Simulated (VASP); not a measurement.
# VCrC2 in VASP: notebook

The runs below take VCrC2 through single point, with PBEsol, LDA.

Program: VASP 6.6.1. These are calculated values, not measurements. Logs are shortened: lines on timing, memory, paths and dates and some standing lists are left out, and cuts for length are marked.

## 1. The cell of the first run

The structure is trigonal, space group R-3m (No. 166). Conventional cell: a = 2.960 Å, b = 2.960 Å, c = 14.405 Å, α = 90.00°, β = 90.00°, γ = 120.00°. Within 2.8 Å of Cr (site symmetry -3m) lie 6 C at 2.08 Å. Within 2.8 Å of V (site symmetry -3m) lie 6 C at 2.10 Å. C (site symmetry 3m) has 3 Cr at 2.08 Å and 3 V at 2.10 Å within 2.8 Å.

## 2. Single point, PBEsol, collinear spin, ferromagnetic start

INCAR reads:

```
SYSTEM = VCrC2
PREC = Accurate
ENCUT = 520
EDIFF = 1E-7
ISMEAR = -1
SIGMA = 0.05
LREAL = .FALSE.
LASPH = .TRUE.
NELM = 150
ALGO = Normal
ISIF = 2
LWAVE = .FALSE.
LCHARG = .FALSE.
ISPIN = 2
MAGMOM = 3 2 0 0
LORBIT = 11
LMAXMIX = 4
GGA = PS
NBANDS = 28
```

KPOINTS reads:

```
regular mesh
0
G
  11 11 11
  0 0 0
```

POSCAR reads:

```
VCrC2
1.0
    1.4798530894      0.8543935795      4.8017528086
   -1.4798530894      0.8543935795      4.8017528086
    0.0000000000     -1.7087871590      4.8017528086
Cr V C
1 1 2
Direct
    0.5000000000      0.5000000000      0.5000000000
    0.0000000000      0.0000000000      0.0000000000
    0.2487590000      0.2487590000      0.2487590000
    0.7512410000      0.7512410000      0.7512410000
```

Potentials or basis: VASP PAW PBE potentials, release 64 (Cr_pv, V_sv, C).

Run with:

```console
> cat potpaw_PBE.64/Cr_pv/POTCAR potpaw_PBE.64/V_sv/POTCAR potpaw_PBE.64/C/POTCAR > POTCAR
> mpirun -np 1 vasp_std > vasp.out
```

OUTCAR:

```text
SYSTEM = VCrC2
   PREC = Accurate
   ENCUT = 520
   EDIFF = 1E-7
   ISMEAR = -1
   LREAL = .FALSE.
   LASPH = .TRUE.
   NELM = 150
   ISIF = 2
   ISPIN = 2
   LORBIT = 11
   GGA = PS

 ion  position               nearest neighbor table
   1  0.500  0.500  0.500-   3 2.08   4 2.08   3 2.08   3 2.08   4 2.08   4 2.08   2 2.95   2 2.95
                             2 2.95   2 2.95   2 2.95   2 2.95
   2  0.000  0.000  0.000-   4 2.10   3 2.10   4 2.10   4 2.10   3 2.10   3 2.10   1 2.95   1 2.95
                             1 2.95   1 2.95   1 2.95   1 2.95
   3  0.249  0.249  0.249-   1 2.08   1 2.08   1 2.08   2 2.10   2 2.10   2 2.10
   4  0.751  0.751  0.751-   1 2.08   1 2.08   1 2.08   2 2.10   2 2.10   2 2.10

  LATTYP: Found a trigonal (rhomboedric) cell.
 ALAT       =     5.0967424488
 COS(alpha) =     0.8313905832

  Lattice vectors:

 A1 = (   1.4798530894,   0.8543935795,   4.8017528086)
 A2 = (  -1.4798530894,   0.8543935795,   4.8017528086)
 A3 = (   0.0000000000,  -1.7087871590,   4.8017528086)

Analysis of symmetry for initial positions (statically):
=====================================================================
 Subroutine PRICEL returns:
 Original cell was already a primitive cell.

 Routine SETGRP: Setting up the symmetry group for a
 trigonal (rhombohedral) supercell.

 Subroutine GETGRP returns: Found 12 space group operations
 (whereof 12 operations were pure point group operations)
 out of a pool of 12 trial point group operations.

The static configuration has the point symmetry D_3d.

Analysis of symmetry for dynamics (positions and initial velocities):
=====================================================================
 Subroutine PRICEL returns:
 Original cell was already a primitive cell.

 Routine SETGRP: Setting up the symmetry group for a
 trigonal (rhombohedral) supercell.

 Subroutine GETGRP returns: Found 12 space group operations
 (whereof 12 operations were pure point group operations)
 out of a pool of 12 trial point group operations.

The dynamic configuration has the point symmetry D_3d.

Analysis of structural, dynamic, and magnetic symmetry:
=====================================================================
 Subroutine PRICEL returns:
 Original cell was already a primitive cell.

 Routine SETGRP: Setting up the symmetry group for a
 trigonal (rhombohedral) supercell.

 Subroutine GETGRP returns: Found 12 space group operations
 (whereof 12 operations were pure point group operations)
 out of a pool of 12 trial point group operations.

The overall configuration has the point symmetry D_3d.

 Subroutine INISYM returns: Found 12 space group operations
 (whereof 12 operations are pure point group operations),
 and found     1 'primitive' translations

----------------------------------------------------------------------------------------

                                     Primitive cell

  volume of cell :      36.4274

  direct lattice vectors                    reciprocal lattice vectors
     1.479853089  0.854393580  4.801752809     0.337871376  0.195070130  0.069419095
    -1.479853089  0.854393580  4.801752809    -0.337871376  0.195070130  0.069419095
     0.000000000 -1.708787159  4.801752809     0.000000000 -0.390140260  0.069419095

  length of vectors
     5.096742449  5.096742449  5.096742449     0.396268133  0.396268133  0.396268133

  position of ions in fractional coordinates (direct lattice)
     0.500000000  0.500000000  0.500000000
     0.000000000  0.000000000  0.000000000
     0.248759000  0.248759000  0.248759000
     0.751241000  0.751241000  0.751241000

  ion indices of the primitive-cell ions
   primitive index   ion index
                 1           1
                 2           2
                 3           3
                 4           4

----------------------------------------------------------------------------------------

 KPOINTS: regular mesh

Automatic generation of k-mesh.
 Grid dimensions read from file:
 generate k-points for:   11   11   11

 Generating k-lattice:

  Cartesian coordinates                     Fractional coordinates (reciprocal lattice)
     0.030715580  0.017733648  0.006310827     0.090909091  0.000000000  0.000000000
    -0.030715580  0.017733648  0.006310827     0.000000000  0.090909091  0.000000000
     0.000000000 -0.035467296  0.006310827     0.000000000  0.000000000  0.090909091

  Length of vectors
     0.036024376  0.036024376  0.036024376

  Shift w.r.t. Gamma in fractional coordinates (k-lattice)
     0.000000000  0.000000000  0.000000000

 Subroutine IBZKPT returns following result:
 ===========================================

 Found    146 irreducible k-points:

 Following reciprocal coordinates:
            Coordinates               Weight
  0.000000  0.000000  0.000000      1.000000
  0.090909 -0.000000  0.000000      6.000000
  0.181818 -0.000000 -0.000000      6.000000
  0.272727 -0.000000  0.000000      6.000000
  0.363636 -0.000000  0.000000      6.000000
  0.454545 -0.000000  0.000000      6.000000
[... 16 lines left out ...]
 -0.272727  0.181818 -0.000000     12.000000
 -0.181818  0.181818  0.000000      6.000000
 [... further k-points ...]
   k-points           NKPTS =    146   k-points in BZ     NKDIM =    146   number of bands    NBANDS=     28
   number of dos      NEDOS =    301   number of ions     NIONS =      4
   total plane-waves  NPLWV =  64000
   dimension x,y,z NGX =    40 NGY =   40 NGZ =   40
   dimension x,y,z NGXF=    80 NGYF=   80 NGZF=   80
   ions per type =               1   1   2
   NGX,Y,Z   is equivalent  to a cutoff of  13.05, 13.05, 13.05 a.u.
   NGXF,Y,Z  is equivalent  to a cutoff of  26.09, 26.09, 26.09 a.u.
 SYSTEM =  VCrC2
   PREC   = accura    normal or accurate (medium, high low for compatibility)
   ISTART =      0    job   : 0-new  1-cont  2-samecut
   ICHARG =      2    charge: 1-file 2-atom 10-const
   ISPIN  =      2    spin polarized calculation?
   LNONCOLLINEAR =      F non collinear calculations
   LSORBIT =      F    spin-orbit coupling
   LASPH  =      T    aspherical Exc in radial PAW
   ENCUT  =  520.0 eV  38.22 Ry    6.18 a.u.   9.48  9.48  9.48*2*pi/ulx,y,z
   NELM   =    150;   NELMIN=  2; NELMDL= -5     # of ELM steps
   EDIFF  = 0.1E-06   stopping-criterion for ELM
[... 24 lines left out ...]
   GGA     = PS    functional components
   LHFCALC =     F    Hartree Fock is set to
   AEXX    =    0.0000 exact exchange contribution
   IVDW    =     0    specifies the selected vdW correction
   LEPSILON=     F    determine dielectric tensor
   LRPA    =     F    only Hartree local field effects (RPA)
 spin polarized calculation
  energy-cutoff  :      520.00
  volume of cell :       36.43
 maximum number of plane-waves:      1017
 NGX is ok and might be reduce to    40
   NGX = 19   NGY = 19   NGZ = 19

 number of electron      32.9999996 magnetization       0.0045509

 number of electron      32.9999996 magnetization      -0.0005472

 Free energy of the ion-electron system (eV)
  ---------------------------------------------------
  ext. energy  EPLUGINS =         0.00000000
  ---------------------------------------------------
  free energy    TOTEN  =       -39.82552680 eV

  energy without entropy =      -39.79540734  energy(sigma->0) =      -39.81046707

 E-fermi :  10.4347     XC(G=0): -13.5073

 val. band max:       10.4342924887   @ k =  -0.4545   0.2727   0.1818
 cond. band min:      10.4398378505   @ k =  -0.4545   0.2727   0.2727
 fundamental gap:      0.0055453618
 Fermi energy:        10.4346631114

 spin component 1

 k-point     1 :       0.0000    0.0000    0.0000
  band No.  band energies     occupation
      1     -54.3233      1.00000
      2     -33.2120      1.00000
      3     -33.1515      1.00000
      4     -33.1515      1.00000
      5     -28.3538      1.00000
      6     -28.1143      1.00000
[... 20 lines left out ...]
     27      18.3263      0.00000
     28      21.3450      0.00000

 k-point     2 :       0.0909   -0.0000    0.0000
  band No.  band energies     occupation
      1     -54.3201      1.00000
      2     -33.2093      1.00000
      3     -33.1662      1.00000
      4     -33.1550      1.00000
      5     -28.3500      1.00000
      6     -28.1391      1.00000
[... 20 lines left out ...]
     27      19.0416      0.00000
     28      21.6382      0.00000

 k-point     3 :       0.1818   -0.0000   -0.0000
  band No.  band energies     occupation
      1     -54.3117      1.00000
      2     -33.2055      1.00000
      3     -33.2017      1.00000
      4     -33.1642      1.00000
      5     -28.3398      1.00000
      6     -28.2051      1.00000
[... 616 lines left out ...]
      3     -33.2142      1.00000
      4     -33.1807      1.00000
      5     -28.3593      1.00000
      6     -28.3083      1.00000
[... 20 lines left out ...]
     27      21.7817      0.00000
     28      23.2525      0.00000

 k-point    24 :      -0.1818    0.1818    0.0000
  band No.  band energies     occupation
      1     -54.2952      1.00000
      2     -33.2690      1.00000
      3     -33.1943      1.00000
      4     -33.1879      1.00000
      5     -28.3191      1.00000
      6     -28.3117      1.00000
[... 20 lines left out ...]
     27      22.2890      0.00000
     28      22.7026      0.00000

 [... further k-points ...]

 spin component 2

 k-point     1 :       0.0000    0.0000    0.0000
  band No.  band energies     occupation
      1     -54.3234      1.00000
      2     -33.2125      1.00000
      3     -33.1520      1.00000
      4     -33.1520      1.00000
      5     -28.3539      1.00000
      6     -28.1144      1.00000
[... 20 lines left out ...]
     27      18.3262      0.00000
     28      21.3450      0.00000

 k-point     2 :       0.0909   -0.0000    0.0000
  band No.  band energies     occupation
      1     -54.3203      1.00000
      2     -33.2097      1.00000
      3     -33.1667      1.00000
      4     -33.1555      1.00000
      5     -28.3501      1.00000
      6     -28.1392      1.00000
[... 20 lines left out ...]
     27      19.0415      0.00000
     28      21.6382      0.00000

 k-point     3 :       0.1818   -0.0000   -0.0000
  band No.  band energies     occupation
      1     -54.3118      1.00000
      2     -33.2060      1.00000
      3     -33.2022      1.00000
      4     -33.1647      1.00000
      5     -28.3399      1.00000
      6     -28.2052      1.00000
[... 616 lines left out ...]
      3     -33.2148      1.00000
      4     -33.1812      1.00000
      5     -28.3594      1.00000
      6     -28.3085      1.00000
[... 20 lines left out ...]
     27      21.7817      0.00000
     28      23.2525      0.00000

 k-point    24 :      -0.1818    0.1818    0.0000
  band No.  band energies     occupation
      1     -54.2954      1.00000
      2     -33.2695      1.00000
      3     -33.1948      1.00000
      4     -33.1884      1.00000
      5     -28.3192      1.00000
      6     -28.3118      1.00000
[... 20 lines left out ...]
     27      22.2890      0.00000
     28      22.7026      0.00000

 [... further k-points ...]

------------------------ aborting loop because EDIFF is reached ----------------------------------------

  FORCE on cell =-STRESS in cart. coord.  units (eV):
  Direction    XX          YY          ZZ          XY          YZ          ZX
  --------------------------------------------------------------------------------------
  -------------------------------------------------------------------------------------
  Total       -4.9837483     -4.9837483     -4.9963213      0.0000000     -0.0000000      0.0000000
  in kB     -219.1992468   -219.1992467   -219.7522401      0.0000000     -0.0000000      0.0000000
  external PRESSURE =    -219.3835779 kB  Pullay stress =       0.0000000 kB

 VOLUME and BASIS-vectors are now :
 -----------------------------------------------------------------------------
  energy-cutoff  :      520.00
  volume of cell :       36.43
      direct lattice vectors                 reciprocal lattice vectors
     1.479853089  0.854393580  4.801752809     0.337871376  0.195070130  0.069419095
    -1.479853089  0.854393580  4.801752809    -0.337871376  0.195070130  0.069419095
     0.000000000 -1.708787159  4.801752809     0.000000000 -0.390140260  0.069419095

 POSITION                                       TOTAL-FORCE (eV/Angst)
 -----------------------------------------------------------------------------------
      0.00000      0.00000      7.20263         0.000000     -0.000000      0.000000
      0.00000      0.00000      0.00000        -0.000000     -0.000000      0.000000
      0.00000      0.00000      3.58344        -0.000000     -0.000000      0.009484
      0.00000      0.00000     10.82182        -0.000000      0.000000     -0.009484
 -----------------------------------------------------------------------------------
    total drift:                                0.000000      0.000000      0.000000

  FREE ENERGIE OF THE ION-ELECTRON SYSTEM (eV)
  ---------------------------------------------------
  free  energy   TOTEN  =       -39.8255268016 eV

  energy  without entropy=      -39.7954073361  energy(sigma->0) =      -39.81046707

 total charge

# of ion       s       p       d       tot
------------------------------------------
    1        0.316   6.422   4.278  11.016
    2        2.256   6.305   3.137  11.698
    3        0.882   1.485   0.000   2.368
    4        0.882   1.485   0.000   2.368
--------------------------------------------------
tot          4.337  15.698   7.415  27.450

 magnetization (x)

# of ion       s       p       d       tot
------------------------------------------
    1       -0.000  -0.000  -0.001  -0.001
    2       -0.000   0.000  -0.000  -0.000
    3        0.000   0.000   0.000   0.000
    4        0.000   0.000   0.000   0.000
--------------------------------------------------
tot          0.000   0.000  -0.001  -0.001
```

It took 8.2 min on 1 thread of Intel Xeon 6975P-C (Granite Rapids), shared host; peak memory 0.46 GiB.

Results:

- Free energy: -39.8255 eV
- Pressure: -21.9 GPa
- Largest force: 0.009 eV/Å
- Net moment: 0.00 μB per cell
- Valence electrons inside the program's atomic spheres: Cr 11.02; V 11.70; C 2.37

Forces in eV/Å, atoms in the order of the input:
```
Cr   0.000  0.000  0.000
V    0.000  0.000  0.000
C    0.000  0.000  0.009
C    0.000  0.000 -0.009
```

Caveat: the cell stands under tension; an empty level that is flat over the whole mesh marks a ghost state of the potentials, not a band; the PAW data sets were made with another functional, which shifts forces and pressure a little.

## 3. Single point, LDA, collinear spin, ferromagnetic start

This run uses another cell than the first one, of 8.76 Å³/atom.

INCAR reads:

```
SYSTEM = VCrC2
PREC     = Accurate       ! precision mode
ENCUT    = 600            ! plane-wave cutoff, eV
EDIFF    = 1E-6           ! SCF threshold, eV
ISMEAR   = 1              ! smearing method
SIGMA    = 0.1            ! smearing width, eV
LREAL    = .False.        ! projectors in reciprocal space
LASPH    = .True.         ! aspherical terms in the spheres
NELM     = 200            ! most SCF steps
ALGO     = Normal         ! electronic algorithm
ISIF     = 2              ! what is computed and relaxed
LWAVE    = .False.        ! write WAVECAR
LCHARG   = .False.        ! write CHGCAR
ISPIN    = 2              ! spin polarisation
MAGMOM   = 3 2 0 0        ! initial moments
LORBIT   = 11             ! projections on sites
LMAXMIX  = 4              ! l up to which the mixer works
GGA      = CA             ! functional
NBANDS   = 28             ! bands
GGA_COMPAT= .False.
```

KPOINTS reads:

```
regular mesh
0
Gamma
  8 8 8
  0 0 0
```

POSCAR reads:

```
VCrC2
1.0
    1.4606320425      0.8432963029      4.7393853233
   -1.4606320425      0.8432963029      4.7393853233
    0.0000000000     -1.6865926058      4.7393853233
Cr V C
1 1 2
Direct
    0.4895860000      0.5033860000      0.5074200000
   -0.0186920000      0.0224090000      0.0005890000
    0.2450400000      0.2631970000      0.2366900000
    0.7428220000      0.7526020000      0.7615770000
```

Potentials or basis: VASP PAW LDA potentials, release 64 (Cr_pv, V_sv, C).

Run with:

```console
> cat potpaw_LDA.64/Cr_pv/POTCAR potpaw_LDA.64/V_sv/POTCAR potpaw_LDA.64/C/POTCAR > POTCAR
> mpirun -np 1 vasp_std > vasp.out
```

Wall time 34 min (1 thread of Intel Xeon 8259CL, shared host); peak memory 0.59 GiB.

The run converged. Its results:

```
Free energy                                           : -41.5979 eV
Pressure                                              : -18.1 GPa
Largest force                                         : 0.588 eV/Å
Net moment                                            : 0.00 μB per cell
Valence electrons inside the program's atomic spheres : Cr 11.14; V 11.79; C 2.40, 2.41
```

Forces on the atoms (eV/Å):
```
Cr   0.179  0.082 -0.037
V    0.205  0.075 -0.093
C   -0.084 -0.489  0.316
C   -0.300  0.332 -0.187
```

Stress tensor (GPa, compression positive):
```
-18.10  -0.06  -0.18
 -0.06 -18.19   0.07
 -0.18   0.07 -17.86
```

Levels at points of the mesh, in eV from the Fermi level:
Spin up:
| k point | band 12 | band 13 | band 14 | band 15 | band 16 | band 17 | band 18 | band 19 | band 20 | band 21 |
| --- | --- | --- | --- | --- | --- | --- | --- | --- | --- | --- |
| (0.00, 0.00, 0.00) | -4.68 | -1.51 | -1.49 | -1.40 | -0.54 | -0.54 | 0.58 | 0.60 | 1.03 | 1.05 |
| (0.50, 0.00, 0.00) | -4.63 | -4.58 | -3.70 | -3.41 | -0.55 | -0.10 | 0.29 | 1.18 | 1.32 | 2.14 |
| (0.00, 0.50, 0.00) | -4.63 | -4.56 | -3.70 | -3.39 | -0.52 | -0.15 | 0.29 | 1.19 | 1.32 | 2.13 |
| (0.00, 0.00, 0.50) | -4.73 | -4.50 | -3.63 | -3.46 | -0.59 | -0.07 | 0.28 | 1.15 | 1.32 | 2.15 |
| (0.50, 0.50, 0.00) | -4.64 | -4.58 | -3.56 | -1.24 | -1.17 | 0.16 | 0.50 | 0.53 | 1.11 | 1.41 |
| (0.50, 0.00, 0.50) | -4.66 | -4.59 | -3.55 | -1.22 | -1.15 | 0.15 | 0.50 | 0.56 | 1.10 | 1.41 |
| (0.00, 0.50, 0.50) | -4.66 | -4.59 | -3.54 | -1.25 | -1.14 | 0.15 | 0.51 | 0.55 | 1.11 | 1.41 |
| (0.50, 0.50, 0.50) | -3.70 | -3.66 | -3.16 | -3.13 | -0.83 | -0.76 | -0.10 | -0.02 | 1.15 | 1.57 |
Spin down:
| k point | band 12 | band 13 | band 14 | band 15 | band 16 | band 17 | band 18 | band 19 | band 20 | band 21 |
| --- | --- | --- | --- | --- | --- | --- | --- | --- | --- | --- |
| (0.00, 0.00, 0.00) | -4.68 | -1.51 | -1.49 | -1.41 | -0.54 | -0.54 | 0.58 | 0.60 | 1.03 | 1.05 |
| (0.50, 0.00, 0.00) | -4.63 | -4.58 | -3.70 | -3.41 | -0.55 | -0.10 | 0.29 | 1.18 | 1.32 | 2.14 |
| (0.00, 0.50, 0.00) | -4.63 | -4.56 | -3.70 | -3.39 | -0.52 | -0.15 | 0.29 | 1.19 | 1.32 | 2.13 |
| (0.00, 0.00, 0.50) | -4.73 | -4.50 | -3.63 | -3.46 | -0.59 | -0.07 | 0.28 | 1.15 | 1.32 | 2.15 |
| (0.50, 0.50, 0.00) | -4.64 | -4.58 | -3.56 | -1.24 | -1.17 | 0.16 | 0.50 | 0.53 | 1.11 | 1.41 |
| (0.50, 0.00, 0.50) | -4.66 | -4.59 | -3.55 | -1.22 | -1.15 | 0.15 | 0.50 | 0.56 | 1.10 | 1.41 |
| (0.00, 0.50, 0.50) | -4.66 | -4.59 | -3.54 | -1.25 | -1.14 | 0.15 | 0.51 | 0.55 | 1.11 | 1.41 |
| (0.50, 0.50, 0.50) | -3.70 | -3.66 | -3.16 | -3.13 | -0.83 | -0.76 | -0.10 | -0.02 | 1.15 | 1.57 |

Caveat: the cell stands under tension; an empty level that is flat over the whole mesh marks a ghost state of the potentials, not a band.
